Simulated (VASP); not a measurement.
# MgSe (Fm-3m) in VASP: single point with PBE

Aim: the single point of MgSe with PBE.

Everything below comes from runs of VASP 6.6.1. Logs are shortened: lines on timing, memory, paths and dates and some standing lists are left out, and cuts for length are marked.

### Step 1. The cell of the first run

The structure is cubic, space group Fm-3m (No. 225). The conventional cell has a = 5.509 Å, b = 5.509 Å, c = 5.509 Å, α = 90.00°, β = 90.00°, γ = 90.00°. Mg (site symmetry m-3m) has 6 Se at 2.75 Å within 3.6 Å. Within 3.6 Å of Se (site symmetry m-3m) lie 6 Mg at 2.75 Å.

### Step 2. Single point, PBE

The input, INCAR:

```
SYSTEM = MgSe
ALGO = Normal ; EDIFF = 1E-6
ENCUT = 600 ; GGA = PE
GGA_COMPAT = .FALSE. ; ISIF = 2
ISMEAR = -1 ; LASPH = .TRUE.
LCHARG = .FALSE. ; LREAL = .FALSE.
LWAVE = .FALSE. ; NBANDS = 11
NELM = 120 ; PREC = Accurate
SIGMA = 0.1
```

The input, KPOINTS:

```
k-points
0
G
  8 8 8
  0 0 0
```

The input, POSCAR:

```
MgSe
1.0
    0.0000000000      2.7543624608      2.7543624608
    2.7543624608      0.0000000000      2.7543624608
    2.7543624608      2.7543624608      0.0000000000
Mg Se
1 1
Direct
    0.0000000000      0.0000000000      0.0000000000
    0.5000000000      0.5000000000      0.5000000000
```

Potentials or basis: VASP PAW PBE potentials, release 64 (Mg, Se).

Started as:

```console
> cat potpaw_PBE.64/Mg/POTCAR potpaw_PBE.64/Se/POTCAR > POTCAR
> mpirun -np 1 vasp_std > vasp.out
```

OUTCAR:

```text
SYSTEM = MgSe
   EDIFF = 1E-6
   ENCUT = 600
   GGA = PE
   ISIF = 2
   ISMEAR = -1
   LASPH = .TRUE.
   LREAL = .FALSE.
   NELM = 120
   PREC = Accurate

 ion  position               nearest neighbor table
   1  0.000  0.000  0.000-   2 2.75   2 2.75   2 2.75   2 2.75   2 2.75   2 2.75
   2  0.500  0.500  0.500-   1 2.75   1 2.75   1 2.75   1 2.75   1 2.75   1 2.75

  LATTYP: Found a face centered cubic cell.
 ALAT       =     5.5087249216

  Lattice vectors:

 A1 = (   0.0000000000,   2.7543624608,   2.7543624608)
 A2 = (   2.7543624608,   0.0000000000,   2.7543624608)
 A3 = (   2.7543624608,   2.7543624608,   0.0000000000)

Analysis of symmetry for initial positions (statically):
=====================================================================
 Subroutine PRICEL returns:
 Original cell was already a primitive cell.

 Routine SETGRP: Setting up the symmetry group for a
 face centered cubic supercell.

 Subroutine GETGRP returns: Found 48 space group operations
 (whereof 48 operations were pure point group operations)
 out of a pool of 48 trial point group operations.

The static configuration has the point symmetry O_h .

Analysis of symmetry for dynamics (positions and initial velocities):
=====================================================================
 Subroutine PRICEL returns:
 Original cell was already a primitive cell.

 Routine SETGRP: Setting up the symmetry group for a
 face centered cubic supercell.

 Subroutine GETGRP returns: Found 48 space group operations
 (whereof 48 operations were pure point group operations)
 out of a pool of 48 trial point group operations.

The dynamic configuration has the point symmetry O_h .

 Subroutine INISYM returns: Found 48 space group operations
 (whereof 48 operations are pure point group operations),
 and found     1 'primitive' translations

----------------------------------------------------------------------------------------

                                     Primitive cell

  volume of cell :      41.7920

  direct lattice vectors                    reciprocal lattice vectors
     0.000000000  2.754362461  2.754362461    -0.181530211  0.181530211  0.181530211
     2.754362461  0.000000000  2.754362461     0.181530211 -0.181530211  0.181530211
     2.754362461  2.754362461  0.000000000     0.181530211  0.181530211 -0.181530211

  length of vectors
     3.895256748  3.895256748  3.895256748     0.314419549  0.314419549  0.314419549

  position of ions in fractional coordinates (direct lattice)
     0.000000000  0.000000000  0.000000000
     0.500000000  0.500000000  0.500000000

  ion indices of the primitive-cell ions
   primitive index   ion index
                 1           1
                 2           2

----------------------------------------------------------------------------------------

 KPOINTS: k-points

Automatic generation of k-mesh.
 Grid dimensions read from file:
 generate k-points for:    8    8    8

 Generating k-lattice:

  Cartesian coordinates                     Fractional coordinates (reciprocal lattice)
    -0.022691276  0.022691276  0.022691276     0.125000000  0.000000000  0.000000000
     0.022691276 -0.022691276  0.022691276     0.000000000  0.125000000  0.000000000
     0.022691276  0.022691276 -0.022691276     0.000000000  0.000000000  0.125000000

  Length of vectors
     0.039302444  0.039302444  0.039302444

  Shift w.r.t. Gamma in fractional coordinates (k-lattice)
     0.000000000  0.000000000  0.000000000

 Subroutine IBZKPT returns following result:
 ===========================================

 Found     29 irreducible k-points:

 Following reciprocal coordinates:
            Coordinates               Weight
  0.000000  0.000000  0.000000      1.000000
  0.125000  0.000000  0.000000      8.000000
  0.250000  0.000000  0.000000      8.000000
  0.375000  0.000000  0.000000      8.000000
  0.500000  0.000000  0.000000      4.000000
  0.125000  0.125000  0.000000      6.000000
[... 16 lines left out ...]
  0.500000  0.250000  0.125000     48.000000
 -0.375000  0.250000  0.125000     24.000000
 [... further k-points ...]
   k-points           NKPTS =     29   k-points in BZ     NKDIM =     29   number of bands    NBANDS=     11
   number of dos      NEDOS =    301   number of ions     NIONS =      2
   total plane-waves  NPLWV =  32768
   dimension x,y,z NGX =    32 NGY =   32 NGZ =   32
   dimension x,y,z NGXF=    64 NGYF=   64 NGZF=   64
   ions per type =               1   1
   NGX,Y,Z   is equivalent  to a cutoff of  13.66, 13.66, 13.66 a.u.
   NGXF,Y,Z  is equivalent  to a cutoff of  27.31, 27.31, 27.31 a.u.
 SYSTEM =  MgSe
   PREC   = accura    normal or accurate (medium, high low for compatibility)
   ISTART =      0    job   : 0-new  1-cont  2-samecut
   ICHARG =      2    charge: 1-file 2-atom 10-const
   ISPIN  =      1    spin polarized calculation?
   LNONCOLLINEAR =      F non collinear calculations
   LSORBIT =      F    spin-orbit coupling
   LASPH  =      T    aspherical Exc in radial PAW
   ENCUT  =  600.0 eV  44.10 Ry    6.64 a.u.   7.78  7.78  7.78*2*pi/ulx,y,z
   NELM   =    120;   NELMIN=  2; NELMDL= -5     # of ELM steps
   EDIFF  = 0.1E-05   stopping-criterion for ELM
   LREAL  =      F    real-space projection
   EDIFFG = 0.1E-04   stopping-criterion for IOM
   NSW    =      0    number of steps for IOM
   IBRION =     -1    ionic relax: 0-MD 1-quasi-New 2-CG
   NFREE  =      0    steps in history (QN), initial steepest desc. (CG)
   ISIF   =      2    stress and relaxation
   ISYM   =      2    0-nonsym 1-usesym 2-fastsym
   POTIM  = 0.5000    time-step for ionic-motion
   TEBEG  =    0.0;   TEEND  =   0.0 temperature during run
   PSTRESS=    0.0 pullay stress
   NELECT =       8.0000    total number of electrons
   NUPDOWN=      -1.0000    fix difference up-down
   EMIN   =  10.00;   EMAX   =-10.00  energy-range for DOS
   EFERMI =   0.00;   METHOD = LEGACY
   ISMEAR =    -1;   SIGMA  =   0.10  broadening in eV -4-tet -1-fermi 0-gaus
   EFERMI_NEDOS =   21; number of points for ismear=-14 and -15
   IALGO  =     38    algorithm
   IMIX   =      4    mixing-type and parameters
     AMIX     =   0.40;   BMIX     =  1.00
     AMIX_MAG =   1.60;   BMIX_MAG =  1.00
  volume/ion in A,a.u.               =      20.90       141.01
  Fermi-wavevector in a.u.,A,eV,Ry     =   0.943497  1.782950 12.111717  0.890186
  Thomas-Fermi vector in A             =   2.071210
   LORBIT       =      0    0 simple, 1 ext, 2 COOP (PROOUT), +10 PAW based schemes
   GGA     = PE    functional components
   LHFCALC =     F    Hartree Fock is set to
   AEXX    =    0.0000 exact exchange contribution
   IVDW    =     0    specifies the selected vdW correction
   LEPSILON=     F    determine dielectric tensor
   LRPA    =     F    only Hartree local field effects (RPA)
 non-spin polarized calculation
  energy-cutoff  :      600.00
  volume of cell :       41.79
 maximum number of plane-waves:      1411
   NGX = 15   NGY = 15   NGZ = 15

 number of electron       8.0000001 magnetization

 Free energy of the ion-electron system (eV)
  ---------------------------------------------------
  ext. energy  EPLUGINS =         0.00000000
  ---------------------------------------------------
  free energy    TOTEN  =        -7.49046586 eV

  energy without entropy =       -7.49045626  energy(sigma->0) =       -7.49046106

 E-fermi :   3.9282     XC(G=0):  -9.3624

 val. band max:        2.9653147451   @ k =   0.0000   0.0000   0.0000
 cond. band min:       4.7136874658   @ k =   0.5000   0.5000   0.0000
 fundamental gap:      1.7483727207
 Fermi energy:         3.9282327617

 k-point     1 :       0.0000    0.0000    0.0000
  band No.  band energies     occupation
      1      -9.8073      2.00000
      2       2.9653      1.99987
      3       2.9653      1.99987
      4       2.9653      1.99987
      5       5.3540      0.00000
      6      10.3870      0.00000
      7      10.3870      0.00000
      8      10.3870      0.00000
      9      12.8774      0.00000
     10      12.8774      0.00000
     11      13.9048      0.00000

 k-point     2 :       0.1250    0.0000    0.0000
  band No.  band energies     occupation
      1      -9.6817      2.00000
      2       1.7669      2.00000
      3       2.8710      1.99995
      4       2.8710      1.99995
      5       6.3313      0.00000
      6      10.0517      0.00000
      7      10.5931      0.00000
      8      10.5931      0.00000
      9      11.8548      0.00000
     10      11.8548      0.00000
     11      13.5530      0.00000

 k-point     3 :       0.2500    0.0000    0.0000
  band No.  band energies     occupation
      1      -9.3468      2.00000
      2       0.0326      2.00000
      3       2.6661      1.99999
      4       2.6661      1.99999
      5       6.9792      0.00000
      6       9.9896      0.00000
      7       9.9896      0.00000
      8      10.5680      0.00000
      9      12.4852      0.00000
     10      12.4852      0.00000
     11      12.8199      0.00000

 k-point     4 :       0.3750    0.0000    0.0000
  band No.  band energies     occupation
      1      -8.9499      2.00000
      2      -1.3011      2.00000
      3       2.4866      2.00000
      4       2.4866      2.00000
      5       6.8531      0.00000
      6       9.2762      0.00000
      7       9.2762      0.00000
      8      11.3899      0.00000
      9      13.1461      0.00000
     10      14.3738      0.00000
     11      14.3738      0.00000

 k-point     5 :       0.5000    0.0000    0.0000
  band No.  band energies     occupation
      1      -8.7595      2.00000
      2      -1.8158      2.00000
      3       2.4182      2.00000
      4       2.4182      2.00000
      5       6.7533      0.00000
      6       9.0236      0.00000
      7       9.0236      0.00000
      8      11.3444      0.00000
      9      14.1979      0.00000
     10      16.6953      0.00000
     11      16.6953      0.00000
[... 211 lines left out ...]
 k-point    21 :       0.5000    0.5000    0.0000
  band No.  band energies     occupation
      1      -8.4598      2.00000
      2      -1.1321      2.00000
      3       1.2543      2.00000
      4       1.2543      2.00000
      5       4.7137      0.00078
      6       7.0146      0.00000
      7      14.4081      0.00000
      8      14.8572      0.00000
      9      14.8572      0.00000
     10      15.4679      0.00000
     11      18.6886      0.00000

 k-point    22 :       0.3750    0.2500    0.1250
  band No.  band energies     occupation
      1      -9.0873      2.00000
      2      -0.2125      2.00000
      3       1.4984      2.00000
      4       2.3011      2.00000
      5       7.7058      0.00000
      6       9.0152      0.00000
      7       9.1523      0.00000
      8      11.2431      0.00000
      9      12.4081      0.00000
     10      15.2774      0.00000
     11      15.6928      0.00000

 k-point    23 :       0.5000    0.2500    0.1250
  band No.  band energies     occupation
      1      -8.7558      2.00000
      2      -0.9684      2.00000
      3       0.9736      2.00000
      4       1.9789      2.00000
      5       7.6421      0.00000
      6       8.6065      0.00000
      7      10.1402      0.00000
      8      11.1328      0.00000
      9      13.6791      0.00000
     10      15.5051      0.00000
     11      16.2333      0.00000

 k-point    24 :      -0.3750    0.2500    0.1250
  band No.  band energies     occupation
      1      -8.6018      2.00000
      2      -1.3092      2.00000
      3       0.8353      2.00000
      4       1.8090      2.00000
      5       7.6289      0.00000
      6       8.3228      0.00000
      7      10.6153      0.00000
      8      11.8853      0.00000
      9      13.9111      0.00000
     10      14.4928      0.00000
     11      16.9105      0.00000

 [... further k-points ...]
[... 5 lines left out ...]
  --------------------------------------------------------------------------------------
  -------------------------------------------------------------------------------------
  Total       -0.0361586     -0.0361586     -0.0361586      0.0000000      0.0000000      0.0000000
  in kB       -1.3862106     -1.3862106     -1.3862106      0.0000000      0.0000000      0.0000000
  external PRESSURE =      -1.3862106 kB  Pullay stress =       0.0000000 kB

 VOLUME and BASIS-vectors are now :
 -----------------------------------------------------------------------------
  energy-cutoff  :      600.00
  volume of cell :       41.79
      direct lattice vectors                 reciprocal lattice vectors
     0.000000000  2.754362461  2.754362461    -0.181530211  0.181530211  0.181530211
     2.754362461  0.000000000  2.754362461     0.181530211 -0.181530211  0.181530211
     2.754362461  2.754362461  0.000000000     0.181530211  0.181530211 -0.181530211

 POSITION                                       TOTAL-FORCE (eV/Angst)
 -----------------------------------------------------------------------------------
      0.00000      0.00000      0.00000         0.000000     -0.000000     -0.000000
      2.75436      2.75436      2.75436        -0.000000      0.000000      0.000000
 -----------------------------------------------------------------------------------
    total drift:                               -0.000000     -0.000000      0.000000

  FREE ENERGIE OF THE ION-ELECTRON SYSTEM (eV)
  ---------------------------------------------------
  free  energy   TOTEN  =        -7.4904658589 eV

  energy  without entropy=       -7.4904562564  energy(sigma->0) =       -7.49046106
```

Run time: 12 s. Hardware: 1 thread of AMD EPYC 7R13 (Zen 3), shared host; peak memory 0.15 GiB.

Results:

| Quantity | Value |
| --- | --- |
| Free energy | -7.4905 eV |
| Pressure | -0.1 GPa |
| Band gap on the k mesh | 1.75 eV (least direct gap 2.39 eV) |

A k mesh can miss the band edges. A hybrid or GW would open this gap; PBE tends to underestimate it.
